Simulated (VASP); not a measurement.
# Li2O (R-3m) in VASP: notebook

The runs below take Li2O through single point, with PBEsol.

Everything below comes from runs of VASP 6.6.1. Logs are shortened: lines on timing, memory, paths and dates and some standing lists are left out, and cuts for length are marked.

## Step 1: The cell of the first run

The structure is trigonal, space group R-3m (No. 166). The conventional cell has a = 3.299 Å, b = 3.299 Å, c = 7.840 Å, α = 90.00°, β = 90.00°, γ = 120.00°. Within 2.6 Å of Li (site symmetry 3m) lie 4 O at 1.96 to 2.01 Å and 6 Li at 2.31 Å. Within 2.6 Å of O (site symmetry -3m) lie 8 Li at 1.96 to 2.01 Å.

## Step 2: Single point, PBEsol (equal xy, yz and zx shear strains of -2 %)

Contents of INCAR:

```
PREC = Accurate
ENCUT = 750
EDIFF = 1E-6
ISMEAR = -1
SIGMA = 0.03
LREAL = False
LASPH = True
NELM = 120
ALGO = Normal
ISIF = 2
LWAVE = False
LCHARG = False
GGA = PS
NBANDS = 13
GGA_COMPAT = False
```

Contents of KPOINTS:

```
Automatic mesh
0
Gamma
  9 9 9
```

Contents of POSCAR:

```
Li2O
1.0
   -0.0461900000      2.2864050000      2.2864050000
    2.2864050000     -0.0461900000      2.2864050000
    2.2864050000      2.2864050000     -0.0461900000
Li O
2 1
Direct
    0.2500000000      0.2500000000      0.2500000000
    0.7500000000      0.7500000000      0.7500000000
    0.0000000000      0.0000000000      0.0000000000
```

Potentials or basis: VASP PAW PBE potentials, release 64 (Li_sv, O).

The run is started by

```bash
cat potpaw_PBE.64/Li_sv/POTCAR potpaw_PBE.64/O/POTCAR > POTCAR
mpirun -np 1 vasp_std > vasp.out
```

OUTCAR:

```text
PREC = Accurate
   ENCUT = 750
   EDIFF = 1E-6
   ISMEAR = -1
   LREAL = False
   LASPH = True
   NELM = 120
   ISIF = 2
   GGA = PS

 ion  position               nearest neighbor table
   1  0.250  0.250  0.250-   3 1.96   3 2.01   3 2.01   3 2.01   2 2.31   2 2.31   2 2.31   2 2.31
                             2 2.31   2 2.31
   2  0.750  0.750  0.750-   3 1.96   3 2.01   3 2.01   3 2.01   1 2.31   1 2.31   1 2.31   1 2.31
                             1 2.31   1 2.31
   3  0.000  0.000  0.000-   1 1.96   2 1.96   2 2.01   2 2.01   2 2.01   1 2.01   1 2.01   1 2.01

  LATTYP: Found a trigonal (rhomboedric) cell.
 ALAT       =     3.2337948550
 COS(alpha) =     0.4797000918

  Lattice vectors:

 A1 = (  -0.0461900000,   2.2864050000,   2.2864050000)
 A2 = (   2.2864050000,  -0.0461900000,   2.2864050000)
 A3 = (   2.2864050000,   2.2864050000,  -0.0461900000)

Analysis of symmetry for initial positions (statically):
=====================================================================
 Subroutine PRICEL returns:
 Original cell was already a primitive cell.

 Routine SETGRP: Setting up the symmetry group for a
 trigonal (rhombohedral) supercell.

 Subroutine GETGRP returns: Found 12 space group operations
 (whereof 12 operations were pure point group operations)
 out of a pool of 12 trial point group operations.

The static configuration has the point symmetry D_3d.

Analysis of symmetry for dynamics (positions and initial velocities):
=====================================================================
 Subroutine PRICEL returns:
 Original cell was already a primitive cell.

 Routine SETGRP: Setting up the symmetry group for a
 trigonal (rhombohedral) supercell.

 Subroutine GETGRP returns: Found 12 space group operations
 (whereof 12 operations were pure point group operations)
 out of a pool of 12 trial point group operations.

The dynamic configuration has the point symmetry D_3d.

 Subroutine INISYM returns: Found 12 space group operations
 (whereof 12 operations are pure point group operations),
 and found     1 'primitive' translations

----------------------------------------------------------------------------------------

                                     Primitive cell

  volume of cell :      24.6293

  direct lattice vectors                    reciprocal lattice vectors
    -0.046190000  2.286405000  2.286405000    -0.212166261  0.216540823  0.216540823
     2.286405000 -0.046190000  2.286405000     0.216540823 -0.212166261  0.216540823
     2.286405000  2.286405000 -0.046190000     0.216540823  0.216540823 -0.212166261

  length of vectors
     3.233794855  3.233794855  3.233794855     0.372551175  0.372551175  0.372551175

  position of ions in fractional coordinates (direct lattice)
     0.250000000  0.250000000  0.250000000
     0.750000000  0.750000000  0.750000000
     0.000000000  0.000000000  0.000000000

  ion indices of the primitive-cell ions
   primitive index   ion index
                 1           1
                 2           2
                 3           3

----------------------------------------------------------------------------------------

 KPOINTS: Automatic mesh

Automatic generation of k-mesh.
 Grid dimensions read from file:
 generate k-points for:    9    9    9

 Generating k-lattice:

  Cartesian coordinates                     Fractional coordinates (reciprocal lattice)
    -0.023574029  0.024060091  0.024060091     0.111111111 -0.000000000 -0.000000000
     0.024060091 -0.023574029  0.024060091    -0.000000000  0.111111111 -0.000000000
     0.024060091  0.024060091 -0.023574029    -0.000000000 -0.000000000  0.111111111

  Length of vectors
     0.041394575  0.041394575  0.041394575

  Shift w.r.t. Gamma in fractional coordinates (k-lattice)
     0.000000000  0.000000000  0.000000000

 Subroutine IBZKPT returns following result:
 ===========================================

 Found     85 irreducible k-points:

 Following reciprocal coordinates:
            Coordinates               Weight
  0.000000  0.000000  0.000000      1.000000
  0.111111  0.000000  0.000000      6.000000
  0.222222  0.000000 -0.000000      6.000000
  0.333333  0.000000  0.000000      6.000000
  0.444444  0.000000 -0.000000      6.000000
  0.111111  0.111111  0.000000      6.000000
[... 16 lines left out ...]
 -0.333333  0.333333  0.000000      6.000000
  0.444444  0.444444 -0.000000      6.000000
 [... further k-points ...]
   k-points           NKPTS =     85   k-points in BZ     NKDIM =     85   number of bands    NBANDS=     13
   number of dos      NEDOS =    301   number of ions     NIONS =      3
   total plane-waves  NPLWV =  27000
   dimension x,y,z NGX =    30 NGY =   30 NGZ =   30
   dimension x,y,z NGXF=    60 NGYF=   60 NGZF=   60
   ions per type =               2   1
   NGX,Y,Z   is equivalent  to a cutoff of  15.42, 15.42, 15.42 a.u.
   NGXF,Y,Z  is equivalent  to a cutoff of  30.85, 30.85, 30.85 a.u.
[... 74 lines left out ...]
      8      12.8259      0.00000
      9      12.8259      0.00000
     10      13.4920      0.00000
     11      20.0119      0.00000
     12      20.0119      0.00000
     13      20.1907      0.00000

 k-point     2 :       0.1111    0.0000    0.0000
  band No.  band energies     occupation
      1     -41.0285      2.00000
      2     -40.6995      2.00000
      3     -14.1065      2.00000
      4       0.7863      2.00000
      5       1.1511      2.00000
      6       1.2048      2.00000
      7       6.7138      0.00000
      8      12.8848      0.00000
      9      13.0087      0.00000
     10      13.6281      0.00000
     11      18.8538      0.00000
     12      19.0512      0.00000
     13      20.4382      0.00000

 k-point     3 :       0.2222    0.0000   -0.0000
  band No.  band energies     occupation
      1     -40.9938      2.00000
      2     -40.7260      2.00000
      3     -14.0442      2.00000
      4      -0.1297      2.00000
      5       1.0242      2.00000
      6       1.0612      2.00000
      7       7.5482      0.00000
      8      12.8208      0.00000
      9      13.3262      0.00000
     10      13.8208      0.00000
     11      17.8289      0.00000
     12      18.1785      0.00000
     13      21.5039      0.00000

 k-point     4 :       0.3333    0.0000    0.0000
  band No.  band energies     occupation
      1     -40.9426      2.00000
      2     -40.7680      2.00000
      3     -13.9686      2.00000
      4      -1.0094      2.00000
      5       0.8903      2.00000
      6       0.9093      2.00000
      7       8.6479      0.00000
      8      12.2910      0.00000
      9      13.3257      0.00000
     10      13.6869      0.00000
     11      17.9160      0.00000
     12      18.4429      0.00000
     13      22.8043      0.00000

 k-point     5 :       0.4444    0.0000   -0.0000
  band No.  band energies     occupation
      1     -40.8826      2.00000
      2     -40.8220      2.00000
      3     -13.9162      2.00000
      4      -1.5253      2.00000
      5       0.8083      2.00000
      6       0.8157      2.00000
      7       9.8688      0.00000
      8      11.3093      0.00000
      9      13.1400      0.00000
     10      13.4497      0.00000
     11      18.5321      0.00000
     12      19.1376      0.00000
     13      23.7678      0.00000
[... 257 lines left out ...]
 k-point    22 :      -0.4444    0.3333    0.0000
  band No.  band energies     occupation
      1     -40.8805      2.00000
      2     -40.8131      2.00000
      3     -13.8590      2.00000
      4      -0.8488      2.00000
      5      -0.1895      2.00000
      6       0.1595      2.00000
      7       7.4405      0.00000
      8      12.9106      0.00000
      9      14.5032      0.00000
     10      15.4315      0.00000
     11      17.5223      0.00000
     12      21.1772      0.00000
     13      22.8619      0.00000

 k-point    23 :      -0.3333    0.3333    0.0000
  band No.  band energies     occupation
      1     -40.8480      2.00000
      2     -40.8472      2.00000
      3     -13.8630      2.00000
      4      -1.0422      2.00000
      5      -0.2105      2.00000
      6       0.3728      2.00000
      7       8.4244      0.00000
      8      11.8994      0.00000
      9      14.4911      0.00000
     10      15.1197      0.00000
     11      18.5263      0.00000
     12      19.1248      0.00000
     13      23.7668      0.00000

 k-point    24 :       0.4444    0.4444   -0.0000
  band No.  band energies     occupation
      1     -40.9067      2.00000
      2     -40.7857      2.00000
      3     -13.8641      2.00000
      4      -0.3737      2.00000
      5      -0.2120      2.00000
      6      -0.0608      2.00000
      7       6.1521      0.00000
      8      14.4231      0.00000
      9      14.6986      0.00000
     10      15.7497      0.00000
     11      16.7354      0.00000
     12      21.1665      0.00000
     13      24.5665      0.00000

 [... further k-points ...]

------------------------ aborting loop because EDIFF is reached ----------------------------------------

  FORCE on cell =-STRESS in cart. coord.  units (eV):
  Direction    XX          YY          ZZ          XY          YZ          ZX
  --------------------------------------------------------------------------------------
  -------------------------------------------------------------------------------------
  Total       -0.2839981     -0.2839981     -0.2839981      0.1776643      0.1776643      0.1776643
  in kB      -18.4745233    -18.4745233    -18.4745233     11.5573439     11.5573439     11.5573439
  external PRESSURE =     -18.4745233 kB  Pullay stress =       0.0000000 kB

 VOLUME and BASIS-vectors are now :
 -----------------------------------------------------------------------------
  energy-cutoff  :      750.00
  volume of cell :       24.63
      direct lattice vectors                 reciprocal lattice vectors
    -0.046190000  2.286405000  2.286405000    -0.212166261  0.216540823  0.216540823
     2.286405000 -0.046190000  2.286405000     0.216540823 -0.212166261  0.216540823
     2.286405000  2.286405000 -0.046190000     0.216540823  0.216540823 -0.212166261

 POSITION                                       TOTAL-FORCE (eV/Angst)
 -----------------------------------------------------------------------------------
      1.13165      1.13165      1.13165         0.009904      0.009904      0.009904
      3.39496      3.39496      3.39496        -0.009904     -0.009904     -0.009904
      0.00000      0.00000      0.00000        -0.000000      0.000000     -0.000000
 -----------------------------------------------------------------------------------
    total drift:                                0.000000     -0.000000      0.000000

  FREE ENERGIE OF THE ION-ELECTRON SYSTEM (eV)
  ---------------------------------------------------
  free  energy   TOTEN  =       -14.7493189705 eV

  energy  without entropy=      -14.7493189705  energy(sigma->0) =      -14.74931897
```

It took 38 s on 1 thread of Intel Xeon Platinum 8259CL at 2.50GHz (Skylake/Cascade Lake), shared host; peak memory 0.18 GiB.

What came out:

```yaml
Free_energy: -14.7493 eV
Pressure: -1.8 GPa
Largest_force: 0.017 eV/Å
Band_gap_on_the_k_mesh: 4.88 eV (least direct gap 5.10 eV)
```

Forces on the atoms (eV/Å):
```
Li   0.010  0.010  0.010
Li  -0.010 -0.010 -0.010
O    0.000  0.000  0.000
```

Stress tensor (GPa, compression positive):
```
-1.85  1.16  1.16
 1.16 -1.85  1.16
 1.16  1.16 -1.85
```

Levels at points of the mesh, in eV from the valence-band top:
| k point | band 4 | band 5 | band 6 | band 7 | band 8 | band 9 |
| --- | --- | --- | --- | --- | --- | --- |
| (0.00, 0.00, 0.00) | -0.07 | -0.07 | 0.00 | 5.10 | 11.56 | 11.56 |

Caveat: the cell differs from its parent crystal (equal xy, yz and zx shear strains of -2 %); the PAW data sets were made with another functional, which shifts forces and pressure a little.

## Step 3: Single point, PBEsol (equal xy, yz and zx shear strains of +2 %)

Contents of INCAR:

```
SYSTEM = Li2O
PREC = Accurate
ENCUT = 750
EDIFF = 1E-6
ISMEAR = -1
SIGMA = 0.03
LREAL = .FALSE.
LASPH = .TRUE.
NELM = 120
ALGO = Normal
ISIF = 2
LWAVE = .FALSE.
LCHARG = .FALSE.
GGA = PS
NBANDS = 13
GGA_COMPAT = .FALSE.
```

Contents of KPOINTS:

```
Automatic mesh
0
G
  9 9 9
  0 0 0
```

Contents of POSCAR:

```
Li2O
1.0
    0.0461900000      2.3325950000      2.3325950000
    2.3325950000      0.0461900000      2.3325950000
    2.3325950000      2.3325950000      0.0461900000
Li O
2 1
Direct
    0.2500000000      0.2500000000      0.2500000000
    0.7500000000      0.7500000000      0.7500000000
    0.0000000000      0.0000000000      0.0000000000
```

Potentials or basis: VASP PAW PBE potentials, release 64 (Li_sv, O).

The run is started by

```bash
cat potpaw_PBE.64/Li_sv/POTCAR potpaw_PBE.64/O/POTCAR > POTCAR
mpirun -np 1 vasp_std > vasp.out
```

Wall time 39 s (1 thread of Intel Xeon Platinum 8259CL at 2.50GHz (Skylake/Cascade Lake), shared host); peak memory 0.18 GiB.

The run converged. Its results:

| Quantity | Value |
| --- | --- |
| Free energy | -14.7497 eV |
| Pressure | -1.9 GPa |
| Largest force | 0.005 eV/Å |
| Band gap on the k mesh | 4.90 eV (least direct gap 5.12 eV) |

Forces in eV/Å, atoms in the order of the input:
```
Li   0.003  0.003  0.003
Li  -0.003 -0.003 -0.003
O    0.000  0.000  0.000
```

Stress tensor (GPa, compression positive):
```
-1.85 -1.06 -1.06
-1.06 -1.85 -1.06
-1.06 -1.06 -1.85
```

Levels at points of the mesh, in eV from the valence-band top:
```
           k point  band 2  band 3  band 4  band 5  band 6  band 7  band 8  band 9  band 10  band 11
(0.00, 0.00, 0.00)  -41.94  -15.38   -0.08    0.00    0.00    5.12   11.39   12.00    12.00    18.70
```

Caveat: the cell differs from its parent crystal (equal xy, yz and zx shear strains of +2 %); the PAW data sets were made with another functional, which shifts forces and pressure a little. A k mesh can miss the band edges.

## Step 4: Single point, PBEsol (equal xy, yz and zx shear strains of -1 %)

Contents of INCAR:

```
SYSTEM = Li2O
ALGO = Normal
EDIFF = 1E-6
ENCUT = 750
GGA = PS
GGA_COMPAT = .FALSE.
ISIF = 2
ISMEAR = -1
LASPH = .TRUE.
LCHARG = .FALSE.
LREAL = .FALSE.
LWAVE = .FALSE.
NBANDS = 13
NELM = 120
PREC = Accurate
SIGMA = 0.03
```

Contents of KPOINTS:

```
k-points
0
G
  9 9 9
  0 0 0
```

Contents of POSCAR:

```
Li2O
1.0
   -0.0230950000      2.2979525000      2.2979525000
    2.2979525000     -0.0230950000      2.2979525000
    2.2979525000      2.2979525000     -0.0230950000
Li O
2 1
Direct
    0.2500000000      0.2500000000      0.2500000000
    0.7500000000      0.7500000000      0.7500000000
    0.0000000000      0.0000000000      0.0000000000
```

The run is started by

```bash
cat potpaw_PBE.64/Li_sv/POTCAR potpaw_PBE.64/O/POTCAR > POTCAR
mpirun -np 1 vasp_std > vasp.out
```

Wall time 39 s (1 thread of Intel Xeon Platinum 8259CL at 2.50GHz (Skylake/Cascade Lake), shared host); peak memory 0.18 GiB.

Results (log left out):

```
Free energy            : -14.7532 eV
Pressure               : -1.9 GPa
Largest force          : 0.005 eV/Å
Band gap on the k mesh : 4.90 eV (least direct gap 5.13 eV)
```

Forces on the atoms (eV/Å):
```
Li   0.003  0.003  0.003
Li  -0.003 -0.003 -0.003
O    0.000  0.000  0.000
```

Stress tensor (GPa, compression positive):
```
-1.93  0.56  0.56
 0.56 -1.93  0.56
 0.56  0.56 -1.93
```

Levels at points of the mesh, in eV from the valence-band top:
```tsv
k point	band 4	band 5	band 6	band 7	band 8	band 9
(0.00, 0.00, 0.00)	-0.03	-0.03	0.00	5.13	11.68	11.68
```

Caveat: the cell differs from its parent crystal (equal xy, yz and zx shear strains of -1 %); the PAW data sets were made with another functional, which shifts forces and pressure a little.

## Step 5: Single point, PBEsol (equal xy, yz and zx shear strains of +1 %)

Contents of INCAR:

```
PREC = Accurate
ENCUT = 750
EDIFF = 1E-6
ISMEAR = -1
SIGMA = 0.03
LREAL = False
LASPH = True
NELM = 120
ALGO = Normal
ISIF = 2
LWAVE = False
LCHARG = True
GGA = PS
LELF = True
LVHAR = True
NBANDS = 13
GGA_COMPAT = False
```

Contents of KPOINTS:

```
regular mesh
0
Gamma
  9 9 9
```

Contents of POSCAR:

```
Li2O
1.0
    0.0230950000      2.3210475000      2.3210475000
    2.3210475000      0.0230950000      2.3210475000
    2.3210475000      2.3210475000      0.0230950000
Li O
2 1
Direct
    0.2500000000      0.2500000000      0.2500000000
    0.7500000000      0.7500000000      0.7500000000
    0.0000000000      0.0000000000      0.0000000000
```

The run is started by

```bash
cat potpaw_PBE.64/Li_sv/POTCAR potpaw_PBE.64/O/POTCAR > POTCAR
mpirun -np 1 vasp_std > vasp.out
```

Wall time 41 s (1 thread of Intel Xeon Platinum 8259CL at 2.50GHz (Skylake/Cascade Lake), shared host); peak memory 0.18 GiB.

It converged, with:

```yaml
Free_energy: -14.7533 eV
Pressure: -1.9 GPa
Band_gap_on_the_k_mesh: 4.91 eV (least direct gap 5.14 eV)
```

Stress tensor (GPa, compression positive):
```
-1.93 -0.54 -0.54
-0.54 -1.93 -0.54
-0.54 -0.54 -1.93
```

Levels at points of the mesh, in eV from the valence-band top:
| k point | band 3 | band 4 | band 5 | band 6 | band 7 | band 8 | band 9 | band 10 |
| --- | --- | --- | --- | --- | --- | --- | --- | --- |
| (0.00, 0.00, 0.00) | -15.37 | -0.04 | 0.00 | 0.00 | 5.14 | 11.59 | 11.90 | 11.90 |

Caveat: the cell differs from its parent crystal (equal xy, yz and zx shear strains of +1 %); the PAW data sets were made with another functional, which shifts forces and pressure a little. A k mesh can miss the band edges.

## Step 6: Summary

```csv
cell,gap on the mesh (eV),pressure (GPa),largest force (eV/Å)
"a = 3.234 Å, angles 61.3°, 3 atoms",4.88,-1.8,0.02
"a = 3.299 Å, angles 58.7°, 3 atoms",4.90,-1.9,0.01
"a = 3.250 Å, angles 60.7°, 3 atoms",4.90,-1.9,0.01
"a = 3.283 Å, angles 59.3°, 3 atoms",4.91,-1.9,-
```

Alike in all rows: task single point; level PBEsol; potentials or basis VASP PAW PBE potentials, release 64 (Li_sv, O); no spin polarisation; k mesh 9 × 9 × 9; cutoff (eV) 750; smearing fermi-dirac 0.03 eV.

Caveats: the PAW data sets were made with another functional, which shifts forces and pressure a little.

Total energies depend on the potentials used, so only differences within one code and one set of settings carry meaning.
